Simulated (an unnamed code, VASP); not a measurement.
# One calculation of C, two programs

```xyz
4
Lattice="1.2080 0.6974 8.1135 -1.2080 0.6974 8.1135 0.0000 -1.3949 8.1135" Properties=species:S:1:pos:R:3 pbc="T T T"
C     0.0000    0.0000    2.1218
C     0.0000    0.0000   18.3492
C     0.0000    0.0000    5.9914
C     0.0000    0.0000   22.2188
```

Change from the starting cell: volume scaled by 0.94.

Alike in both runs: task single point; functional rpbe exchange, lyp correlation; k mesh 12 × 12 × 12; collinear spin; fixed moment 1 μB.

|  | VASP | unnamed code |
| --- | --- | --- |
| version | VASP 6.6.1 | unnamed code |
| potentials or method | VASP PAW PBE potentials, release 64 (C), cutoff 600 eV | all-electron LAPW, scalar-relativistic |
| occupations | methfessel-paxton of order 1, width 0.1 eV | cold, width 0.1 eV |

```csv
,VASP,unnamed code,unnamed code less VASP
pressure (GPa),25.4,25.7,+0.31
"traceless stress, the component that is largest in VASP (GPa)",-24.97,-24.93,+0.040
rms of the force components (eV/Å),0.005,0.006,+0.0006
size of the moment on the site where the two differ most (μB),0.13,0.11,-0.024
```

VASP's potentials were made for PBE, not for rpbe exchange, lyp correlation. Site moments also hang on the region over which each program counts them. Atom by atom the forces differ by 0.001 eV/Å (rms over components). The unnamed code ran all-electron here, and VASP with PAW potentials.

Time and hardware:

- unnamed code: 125 s of wall time on 2 threads of an Intel Xeon 6975P-C (Granite Rapids), started by `dft run input.yaml --threads 2 --pin off --max-ram 5120MiB --backend cpu --events-out ev --progress --plain --runs-dir out`.

Each run was timed once on a shared host, so it is rough. A run may also have computed things that aren't shown. The unnamed code was a development build. These times show the scale of the cost.
